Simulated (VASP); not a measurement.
# Si in VASP: notebook

Si is run at these levels: LDA; tasks: single point.

Everything below comes from runs of VASP 6.6.1. Logs are shortened: lines on timing, memory, paths and dates and some standing lists are left out, and cuts for length are marked.

### 1 The cell of the first run

Symmetry: Ibca, No. 73, orthorhombic system. Conventional cell: a = 6.567 Å, b = 6.666 Å, c = 6.666 Å, α = 90.00°, β = 90.00°, γ = 90.00°. Within 3.1 Å of Si (site symmetry 1) lie 4 Si at 2.35 to 2.40 Å.

### 2 Single point, LDA (strain +0.015 along x and y, +0.000 along z)

File INCAR:

```
SYSTEM = Si
  PREC = Accurate
  ENCUT = 520
  EDIFF = 1E-7
  ISMEAR = 0
  SIGMA = 0.15
  LREAL = .False.
  LASPH = .True.
  NELM = 60
  ALGO = Normal
  ISIF = 2
  LWAVE = .False.
  LCHARG = .True.
  LELF = .True.
  LVHAR = .True.
  NBANDS = 26
```

File KPOINTS:

```
regular mesh
0
Gamma
  8 8 8
  0 0 0
```

File POSCAR:

```
Si
1.0
   -3.3329499614      3.3329499614      3.2836945433
    3.3329499614     -3.3329499614      3.2836945433
    3.3329499614      3.3329499614     -3.2836945433
Si
8
Direct
    0.2044837085      0.2044837085      0.2044837085
    0.5000000000      0.0000000000      0.2955162915
    0.2955162915      0.5000000000      0.0000000000
    0.0000000000      0.2955162915      0.5000000000
    0.7955162915      0.7955162915      0.7955162915
    0.5000000000      0.0000000000      0.7044837085
    0.7044837085      0.5000000000      0.0000000000
    0.0000000000      0.7044837085      0.5000000000
```

Potentials or basis: VASP PAW LDA potentials, release 64 (Si).

Started as:

```
$ cat potpaw_LDA.64/Si/POTCAR > POTCAR
$ mpirun -np 1 vasp_std > vasp.out
```

OUTCAR:

```text
SYSTEM = Si
   PREC = Accurate
   ENCUT = 520
   EDIFF = 1E-7
   ISMEAR = 0
   LREAL = .False.
   LASPH = .True.
   NELM = 60
   ISIF = 2

 ion  position               nearest neighbor table
   1  0.204  0.204  0.204-   5 2.35   3 2.37   4 2.38   2 2.40
   2  0.500  0.000  0.296-   6 2.35   4 2.37   3 2.38   1 2.40
   3  0.296  0.500  0.000-   7 2.35   1 2.37   2 2.38   4 2.40
   4  0.000  0.296  0.500-   8 2.35   2 2.37   1 2.38   3 2.40
   5  0.796  0.796  0.796-   1 2.35   7 2.37   8 2.38   6 2.40
   6  0.500  0.000  0.704-   2 2.35   8 2.37   7 2.38   5 2.40
   7  0.704  0.500  0.000-   3 2.35   5 2.37   6 2.38   8 2.40
   8  0.000  0.704  0.500-   4 2.35   6 2.37   5 2.38   7 2.40

  LATTYP: Found a body centered tetragonal cell.
 ALAT       =     6.6658999228
 C/A-ratio  =     0.9852216749

  Lattice vectors:

 A1 = (  -3.3329499614,   3.3329499614,   3.2836945433)
 A2 = (   3.3329499614,  -3.3329499614,   3.2836945433)
 A3 = (   3.3329499614,   3.3329499614,  -3.2836945433)

Analysis of symmetry for initial positions (statically):
=====================================================================
 Subroutine PRICEL returns:
 Original cell was already a primitive cell.

 Routine SETGRP: Setting up the symmetry group for a
 body centered tetragonal supercell.

 Subroutine GETGRP returns: Found  8 space group operations
 (whereof  2 operations were pure point group operations)
 out of a pool of 16 trial point group operations.

The static configuration has the point symmetry S_2 .
 The point group associated with its full space group is D_2h.

Analysis of symmetry for dynamics (positions and initial velocities):
=====================================================================
 Subroutine PRICEL returns:
 Original cell was already a primitive cell.

 Routine SETGRP: Setting up the symmetry group for a
 body centered tetragonal supercell.

 Subroutine GETGRP returns: Found  8 space group operations
 (whereof  2 operations were pure point group operations)
 out of a pool of 16 trial point group operations.

The dynamic configuration has the point symmetry S_2 .
 The point group associated with its full space group is D_2h.

 Subroutine INISYM returns: Found  8 space group operations
 (whereof  2 operations are pure point group operations),
 and found     1 'primitive' translations

----------------------------------------------------------------------------------------

                                     Primitive cell

  volume of cell :     145.9084

  direct lattice vectors                    reciprocal lattice vectors
    -3.332949961  3.332949961  3.283694543     0.000000000  0.150017254  0.152267513
     3.332949961 -3.332949961  3.283694543     0.150017254  0.000000000  0.152267513
     3.332949961  3.332949961 -3.283694543     0.150017254  0.150017254  0.000000000

  length of vectors
     5.744541822  5.744541822  5.744541822     0.213753530  0.213753530  0.212156435

  position of ions in fractional coordinates (direct lattice)
     0.204483708  0.204483708  0.204483708
     0.500000000  0.000000000  0.295516292
     0.295516292  0.500000000  0.000000000
     1.000000000  0.295516292  0.500000000
     0.795516292  0.795516292  0.795516292
     0.500000000  1.000000000  0.704483708
     0.704483708  0.500000000  0.000000000
     0.000000000  0.704483708  0.500000000

  ion indices of the primitive-cell ions
   primitive index   ion index
                 1           1
                 2           2
                 3           3
                 4           4
                 5           5
                 6           6
                 7           7
                 8           8

----------------------------------------------------------------------------------------

 KPOINTS: regular mesh

Automatic generation of k-mesh.
 Grid dimensions read from file:
 generate k-points for:    8    8    8

 Generating k-lattice:

  Cartesian coordinates                     Fractional coordinates (reciprocal lattice)
     0.000000000  0.018752157  0.019033439     0.125000000  0.000000000 -0.000000000
     0.018752157  0.000000000  0.019033439     0.000000000  0.125000000 -0.000000000
     0.018752157  0.018752157  0.000000000     0.000000000  0.000000000  0.125000000

  Length of vectors
     0.026719191  0.026719191  0.026519554

  Shift w.r.t. Gamma in fractional coordinates (k-lattice)
     0.000000000  0.000000000  0.000000000

 Subroutine IBZKPT returns following result:
 ===========================================

 Found     95 irreducible k-points:

 Following reciprocal coordinates:
            Coordinates               Weight
  0.000000  0.000000  0.000000      1.000000
  0.125000  0.000000  0.000000      4.000000
  0.125000  0.000000 -0.125000      4.000000
  0.250000  0.000000  0.000000      4.000000
  0.250000  0.000000 -0.250000      4.000000
  0.375000  0.000000 -0.000000      4.000000
[... 16 lines left out ...]
  0.375000  0.250000  0.000000      8.000000
 -0.375000 -0.000000 -0.375000      8.000000
 [... further k-points ...]
   k-points           NKPTS =     95   k-points in BZ     NKDIM =     95   number of bands    NBANDS=     26
   number of dos      NEDOS =    301   number of ions     NIONS =      8
   total plane-waves  NPLWV = 110592
   dimension x,y,z NGX =    48 NGY =   48 NGZ =   48
   dimension x,y,z NGXF=    96 NGYF=   96 NGZF=   96
   ions per type =               8
   NGX,Y,Z   is equivalent  to a cutoff of  13.89, 13.89, 13.89 a.u.
   NGXF,Y,Z  is equivalent  to a cutoff of  27.78, 27.78, 27.78 a.u.
 SYSTEM =  Si
   PREC   = accura    normal or accurate (medium, high low for compatibility)
   ISTART =      0    job   : 0-new  1-cont  2-samecut
   ICHARG =      2    charge: 1-file 2-atom 10-const
   ISPIN  =      1    spin polarized calculation?
   LNONCOLLINEAR =      F non collinear calculations
   LSORBIT =      F    spin-orbit coupling
   LASPH  =      T    aspherical Exc in radial PAW
   ENCUT  =  520.0 eV  38.22 Ry    6.18 a.u.  10.68 10.68 10.68*2*pi/ulx,y,z
   NELM   =     60;   NELMIN=  2; NELMDL= -5     # of ELM steps
   EDIFF  = 0.1E-06   stopping-criterion for ELM
   LREAL  =      F    real-space projection
   EDIFFG = 0.1E-05   stopping-criterion for IOM
   NSW    =      0    number of steps for IOM
   IBRION =     -1    ionic relax: 0-MD 1-quasi-New 2-CG
   NFREE  =      0    steps in history (QN), initial steepest desc. (CG)
   ISIF   =      2    stress and relaxation
   ISYM   =      2    0-nonsym 1-usesym 2-fastsym
   POTIM  = 0.5000    time-step for ionic-motion
   TEBEG  =    0.0;   TEEND  =   0.0 temperature during run
   PSTRESS=    0.0 pullay stress
   NELECT =      32.0000    total number of electrons
   NUPDOWN=      -1.0000    fix difference up-down
   EMIN   =  10.00;   EMAX   =-10.00  energy-range for DOS
   EFERMI =   0.00;   METHOD = LEGACY
   ISMEAR =     0;   SIGMA  =   0.15  broadening in eV -4-tet -1-fermi 0-gaus
   EFERMI_NEDOS =   21; number of points for ismear=-14 and -15
   IALGO  =     38    algorithm
   IMIX   =      4    mixing-type and parameters
     AMIX     =   0.40;   BMIX     =  1.00
     AMIX_MAG =   1.60;   BMIX_MAG =  1.00
  volume/ion in A,a.u.               =      18.24       123.08
  Fermi-wavevector in a.u.,A,eV,Ry     =   0.987260  1.865650 13.261348  0.974682
  Thomas-Fermi vector in A             =   2.118701
   LORBIT       =      0    0 simple, 1 ext, 2 COOP (PROOUT), +10 PAW based schemes
   GGA     = CA    functional components
   LHFCALC =     F    Hartree Fock is set to
   AEXX    =    0.0000 exact exchange contribution
   IVDW    =     0    specifies the selected vdW correction
   LEPSILON=     F    determine dielectric tensor
   LRPA    =     F    only Hartree local field effects (RPA)
 non-spin polarized calculation
 Gauss-broadening in eV      SIGMA  =   0.15
  energy-cutoff  :      520.00
  volume of cell :      145.91
 maximum number of plane-waves:      3968
 NGX is ok and might be reduce to    48

 number of electron      32.0000000 magnetization

 Free energy of the ion-electron system (eV)
  ---------------------------------------------------
  ext. energy  EPLUGINS =         0.00000000
  ---------------------------------------------------
  free energy    TOTEN  =       -46.65928631 eV

  energy without entropy =      -46.64760184  energy(sigma->0) =      -46.65344407

 E-fermi :   7.0541     XC(G=0): -10.1123

 val. band max:        7.0126487716   @ k =   0.5000  -0.3750   0.3750
 cond. band min:       7.0711361736   @ k =  -0.3750   0.5000   0.3750
 fundamental gap:      0.0584874020
 Fermi energy:         7.0540815746

 k-point     1 :       0.0000    0.0000    0.0000
  band No.  band energies     occupation
      1      -5.6023      2.00000
      2      -1.2637      2.00000
      3      -0.9421      2.00000
      4      -0.8408      2.00000
      5      -0.8075      2.00000
      6       0.6041      2.00000
[... 18 lines left out ...]
     25      12.4102      0.00000
     26      12.8480      0.00000

 k-point     2 :       0.1250    0.0000    0.0000
  band No.  band energies     occupation
      1      -5.5059      2.00000
      2      -1.5636      2.00000
      3      -1.2344      2.00000
      4      -1.1638      2.00000
      5      -0.6580      2.00000
      6       0.4950      2.00000
[... 18 lines left out ...]
     25      12.3671      0.00000
     26      12.4671      0.00000

 k-point     3 :       0.1250    0.0000   -0.1250
  band No.  band energies     occupation
      1      -5.5059      2.00000
      2      -1.5774      2.00000
      3      -1.2653      2.00000
      4      -1.0903      2.00000
      5      -0.6847      2.00000
      6       0.4620      2.00000
[... 572 lines left out ...]
 k-point    23 :       0.3750    0.2500    0.0000
  band No.  band energies     occupation
      1      -3.8373      2.00000
      2      -3.8087      2.00000
      3      -3.1496      2.00000
      4      -1.8572      2.00000
      5       0.1500      2.00000
      6       0.4541      2.00000
[... 18 lines left out ...]
     25      11.1743      0.00000
     26      11.4652      0.00000

 k-point    24 :      -0.3750   -0.0000   -0.3750
  band No.  band energies     occupation
      1      -3.8370      2.00000
      2      -3.8080      2.00000
      3      -3.1517      2.00000
      4      -1.8575      2.00000
      5       0.1566      2.00000
      6       0.4723      2.00000
[... 18 lines left out ...]
     25      11.0868      0.00000
     26      11.4673      0.00000

 [... further k-points ...]

------------------------ aborting loop because EDIFF is reached ----------------------------------------

  FORCE on cell =-STRESS in cart. coord.  units (eV):
  Direction    XX          YY          ZZ          XY          YZ          ZX
  --------------------------------------------------------------------------------------
  -------------------------------------------------------------------------------------
  Total       -3.2804922     -3.2691680     -1.3344461      0.0000000      0.0000000      0.0000000
  in kB      -36.0221198    -35.8977714    -14.6531594      0.0000000      0.0000000      0.0000000
  external PRESSURE =     -28.8576836 kB  Pullay stress =       0.0000000 kB

 VOLUME and BASIS-vectors are now :
 -----------------------------------------------------------------------------
  energy-cutoff  :      520.00
  volume of cell :      145.91
      direct lattice vectors                 reciprocal lattice vectors
    -3.332949961  3.332949961  3.283694543     0.000000000  0.150017254  0.152267513
     3.332949961 -3.332949961  3.283694543     0.150017254  0.000000000  0.152267513
     3.332949961  3.332949961 -3.283694543     0.150017254  0.150017254  0.000000000

 POSITION                                       TOTAL-FORCE (eV/Angst)
 -----------------------------------------------------------------------------------
      0.68153      0.68153      0.67146        -0.091237      0.002017     -0.112167
     -0.68153      2.65142      0.67146         0.091237     -0.002017     -0.112167
      0.68153     -0.68153      2.61223        -0.091237     -0.002017      0.112167
      2.65142      0.68153     -0.67146         0.091237      0.002017      0.112167
      2.65142      2.65142      2.61223         0.091237     -0.002017      0.112167
      0.68153      4.01448     -0.67146        -0.091237      0.002017      0.112167
     -0.68153      0.68153      3.95516         0.091237      0.002017     -0.112167
      4.01448     -0.68153      0.67146        -0.091237     -0.002017     -0.112167
 -----------------------------------------------------------------------------------
    total drift:                                0.000000      0.000000      0.000000

  FREE ENERGIE OF THE ION-ELECTRON SYSTEM (eV)
  ---------------------------------------------------
  free  energy   TOTEN  =       -46.6592863082 eV

  energy  without entropy=      -46.6476018410  energy(sigma->0) =      -46.65344407
```

It took 6.1 min on 1 thread of Intel Xeon Platinum 8488C (Sapphire Rapids), shared host; peak memory 0.4 GiB.

What came out:

```yaml
Free_energy: -46.6593 eV
Pressure: -2.9 GPa
Largest_force: 0.145 eV/Å
Band_gap_on_the_k_mesh: zero (bands 16 and 17 overlap by 0.20 eV)
```

Forces on the atoms (eV/Å):
```
Si  -0.091  0.002 -0.112
Si   0.091 -0.002 -0.112
Si  -0.091 -0.002  0.112
Si   0.091  0.002  0.112
Si   0.091 -0.002  0.112
Si  -0.091  0.002  0.112
Si   0.091  0.002 -0.112
Si  -0.091 -0.002 -0.112
```

Caveat: the cell differs from its parent crystal (strain +0.015 along x and y, +0.000 along z); semilocal functionals underestimate gaps, and a narrow one can read as zero.

### 3 Single point, LDA (strain +0.030 along x and y, +0.000 along z)

File INCAR:

```
ALGO = Normal ; EDIFF = 1E-6
ENCUT = 520 ; ISIF = 2
ISMEAR = 0 ; LASPH = True
LCHARG = False ; LREAL = False
LWAVE = False ; NBANDS = 26
NELM = 100 ; PREC = Accurate
SIGMA = 0.15
```

File KPOINTS:

```
k-points
0
Gamma
  8 8 8
```

POSCAR: that of step 2 with these lines changed.

```diff
@@ -2,5 +2,5 @@
 1.0
-   -3.3329499614      3.3329499614      3.2836945433
-    3.3329499614     -3.3329499614      3.2836945433
-    3.3329499614      3.3329499614     -3.2836945433
+   -3.3822053796      3.3822053796      3.2836945433
+    3.3822053796     -3.3822053796      3.2836945433
+    3.3822053796      3.3822053796     -3.2836945433
 Si
```

Potentials or basis: VASP PAW LDA potentials, release 64 (Si).

Started as:

```
$ cat potpaw_LDA.64/Si/POTCAR > POTCAR
$ mpirun -np 1 vasp_std > vasp.out
```

OUTCAR:

```text
EDIFF = 1E-6
   ENCUT = 520
   ISIF = 2
   ISMEAR = 0
   LASPH = True
   LREAL = False
   NELM = 100
   PREC = Accurate

 ion  position               nearest neighbor table
   1  0.204  0.204  0.204-   5 2.37   3 2.38   4 2.41   2 2.43
   2  0.500  0.000  0.296-   6 2.37   4 2.38   3 2.41   1 2.43
   3  0.296  0.500  0.000-   7 2.37   1 2.38   2 2.41   4 2.43
   4  0.000  0.296  0.500-   8 2.37   2 2.38   1 2.41   3 2.43
   5  0.796  0.796  0.796-   1 2.37   7 2.38   8 2.41   6 2.43
   6  0.500  0.000  0.704-   2 2.37   8 2.38   7 2.41   5 2.43
   7  0.704  0.500  0.000-   3 2.37   5 2.38   6 2.41   8 2.43
[... 912 lines left out ...]
  Total       -6.3243300     -6.2812393     -2.5640164      0.0000000      0.0000000      0.0000000
  in kB      -67.4376476    -66.9781628    -27.3406407      0.0000000      0.0000000      0.0000000
  external PRESSURE =     -53.9188170 kB  Pullay stress =       0.0000000 kB

 VOLUME and BASIS-vectors are now :
 -----------------------------------------------------------------------------
  energy-cutoff  :      520.00
  volume of cell :      150.25
      direct lattice vectors                 reciprocal lattice vectors
    -3.382205380  3.382205380  3.283694543     0.000000000  0.147832536  0.152267513
     3.382205380 -3.382205380  3.283694543     0.147832536  0.000000000  0.152267513
     3.382205380  3.382205380 -3.283694543     0.147832536  0.147832536  0.000000000

 POSITION                                       TOTAL-FORCE (eV/Angst)
 -----------------------------------------------------------------------------------
      0.69161      0.69161      0.67146        -0.171544     -0.016622     -0.209452
     -0.69161      2.69060      0.67146         0.171544      0.016622     -0.209452
      0.69161     -0.69161      2.61223        -0.171544      0.016622      0.209452
      2.69060      0.69161     -0.67146         0.171544     -0.016622      0.209452
      2.69060      2.69060      2.61223         0.171544      0.016622      0.209452
      0.69161      4.07381     -0.67146        -0.171544     -0.016622      0.209452
     -0.69161      0.69161      3.95516         0.171544     -0.016622     -0.209452
      4.07381     -0.69161      0.67146        -0.171544      0.016622     -0.209452
 -----------------------------------------------------------------------------------
    total drift:                                0.000000      0.000000      0.000000

  FREE ENERGIE OF THE ION-ELECTRON SYSTEM (eV)
  ---------------------------------------------------
  free  energy   TOTEN  =       -46.5186441932 eV

  energy  without entropy=      -46.5076748648  energy(sigma->0) =      -46.51315953
```

OSZICAR:

```text
N       E                     dE             d eps       ncg     rms          rms(c)
DAV:   1     0.553641000381E+02    0.55364E+02   -0.12048E+04  4940   0.102E+03
DAV:   2    -0.423804279831E+02   -0.97745E+02   -0.90173E+02  6136   0.145E+02
DAV:   3    -0.472413391041E+02   -0.48609E+01   -0.47533E+01  6696   0.291E+01
DAV:   4    -0.473182820688E+02   -0.76943E-01   -0.76728E-01  6182   0.463E+00
DAV:   5    -0.473197036676E+02   -0.14216E-02   -0.14203E-02  6536   0.588E-01    0.925E+00
DAV:   6    -0.467186469421E+02    0.60106E+00   -0.38044E-01  6158   0.256E+00    0.541E+00
DAV:   7    -0.465250377447E+02    0.19361E+00   -0.50223E-01  6288   0.280E+00    0.687E-01
DAV:   8    -0.465189893069E+02    0.60484E-02   -0.78791E-02  5852   0.133E+00    0.413E-01
DAV:   9    -0.465191952111E+02   -0.20590E-03   -0.43106E-03  6048   0.345E-01    0.180E-01
DAV:  10    -0.465186662131E+02    0.52900E-03   -0.80502E-04  6154   0.144E-01    0.550E-02
DAV:  11    -0.465186500637E+02    0.16149E-04   -0.35731E-04  6232   0.750E-02    0.350E-02
DAV:  12    -0.465186459693E+02    0.40944E-05   -0.36625E-05  5938   0.286E-02    0.205E-02
DAV:  13    -0.465186444122E+02    0.15571E-05   -0.29585E-06  5644   0.737E-03    0.250E-03
DAV:  14    -0.465186441932E+02    0.21897E-06   -0.62629E-07  3092   0.358E-03
   1 F= -.46518644E+02 E0= -.46513160E+02  d E =-.109693E-01
```

Wall time 5.5 min (1 thread of Intel Xeon Platinum 8488C (Sapphire Rapids), shared host); peak memory 0.4 GiB.

Results:

* Free energy: -46.5186 eV
* Pressure: -5.4 GPa
* Largest force: 0.271 eV/Å
* Band gap on the k mesh: zero (bands 16 and 17 overlap by 0.16 eV)

Forces on the atoms (eV/Å):
```
Si  -0.172 -0.017 -0.209
Si   0.172  0.017 -0.209
Si  -0.172  0.017  0.209
Si   0.172 -0.017  0.209
Si   0.172  0.017  0.209
Si  -0.172 -0.017  0.209
Si   0.172 -0.017 -0.209
Si  -0.172  0.017 -0.209
```

Stress tensor (GPa, compression positive):
```
-6.74  0.00  0.00
 0.00 -6.70  0.00
 0.00  0.00 -2.73
```

Levels at points of the mesh, in eV from the Fermi level:
```tsv
k point	band 13	band 14	band 15	band 16	band 17	band 18	band 19	band 20
(0.00, 0.00, 0.00)	-3.91	-1.52	-1.42	-0.68	1.46	1.50	2.09	3.52
(0.50, 0.00, 0.00)	-2.05	-2.05	-1.37	-1.37	0.51	0.51	1.90	1.90
(0.50, 0.00, 0.50)	-1.99	-1.99	-1.22	-1.22	0.28	0.28	1.95	1.95
(0.50, 0.50, 0.00)	-2.07	-2.07	-1.19	-1.19	0.36	0.36	1.91	1.91
(0.50, 0.50, 0.50)	-2.51	-0.67	0.08	0.20	0.34	2.55	2.55	2.77
```

Caveat: the cell differs from its parent crystal (strain +0.030 along x and y, +0.000 along z); the cell stands under tension; semilocal functionals underestimate gaps, and a narrow one can read as zero.

[end of part 1 of 2]

The gap in the log of VASP goes by the Fermi energy; the results here count the filled bands.